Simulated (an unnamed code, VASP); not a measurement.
# Two plane-wave programs on ZnS

File POSCAR:

```
ZnS
1.0
    0.0000000000      2.6838652254      2.6838652254
    2.6838652254      0.0000000000      2.6838652254
    2.6838652254      2.6838652254      0.0000000000
Zn S
1 1
Direct
    0.7500000000      0.7500000000      0.7500000000
    0.0000000000      0.0000000000      0.0000000000
```

INCAR.step1

```
ALGO = Normal
EDIFF = 1E-5
ENCUT = 520
GGA = PE
ISIF = 2
ISMEAR = -1
LASPH = T
LCHARG = F
LREAL = F
LWAVE = T
NBANDS = 16
NELM = 60
PREC = Accurate
SIGMA = 0.05
```

File INCAR.step2:

```
ALGO = Normal
EDIFF = 1E-7
ENCUT = 520
GGA = PE
HFSCREEN = 0.2079
ISIF = 2
ISMEAR = -1
ISTART = 1
LASPH = T
LCHARG = F
LHFCALC = T
LREAL = F
LWAVE = F
NBANDS = 16
NELM = 60
PREC = Accurate
PRECFOCK = Normal
SIGMA = 0.05
```

Contents of KPOINTS:

```
k-points
0
Gamma
  5 5 5
```

input.yaml

```yaml
crystal:
  lattice:
    - [0.0, 2.6838652254, 2.6838652254]
    - [2.6838652254, 0.0, 2.6838652254]
    - [2.6838652254, 2.6838652254, 0.0]
  atoms:
    - { symbol: Zn, position: [0.75, 0.75, 0.75] }
    - { symbol: S, position: [0.0, 0.0, 0.0] }
hamiltonian:
  xc: hse06
  pseudopotentials: { kind: paw }
kpoints:
  mp_grid: { grid: [5, 5, 5] }
scf:
  occupations: { method: fermi_dirac, width: 0.05 }
output:
  forces: true
  stress: true
  eigenvalues: true
```

Alike in both runs: task single point; functional HSE06; k mesh 5 × 5 × 5; occupations fermi-dirac, width 0.05 eV; no spin polarisation.

|  | VASP | unnamed code |
| --- | --- | --- |
| version | VASP 6.6.1 | unnamed code |
| potentials or method | VASP PAW PBE potentials, release 64 (Zn, S) | unnamed-code PAW |
| plane-wave cutoff (eV) | 520 | 420 |
| valence electrons in the cell | 18 | 18 |

|  | VASP | unnamed code | unnamed code less VASP |
| --- | --- | --- | --- |
| gap on the k mesh at the Fermi level (eV) | 3.43 | 3.44 | +0.010 |
| least direct gap on the mesh (eV) | 3.43 | 3.44 | +0.010 |
| pressure (GPa) | 2.7 | 2.6 | -0.01 |

Noted on the unnamed code's run: odd divisions of the mesh miss points on the zone boundary, where band edges often lie, so the gap on the mesh can be too wide.

Cost of the runs:

|  | VASP | unnamed code |
| --- | --- | --- |
| wall time | not given | 68 s |
| run on | 1 core | 2 threads |
| processor | Intel Xeon 8259CL | Intel Xeon at 2.5 GHz (Skylake/Cascade Lake) |
| launch command | `mpirun -np 1 vasp_std > vasp.out` | `dft run input.yaml --threads 2 --pin off --max-ram 5632MiB --backend cpu --events-out ev --progress --plain --runs-dir out` |

Each run was timed once on a host shared with other jobs, which can slow it. A time includes anything else that the run computed. The unnamed code was a development build. These times show the scale of the cost.
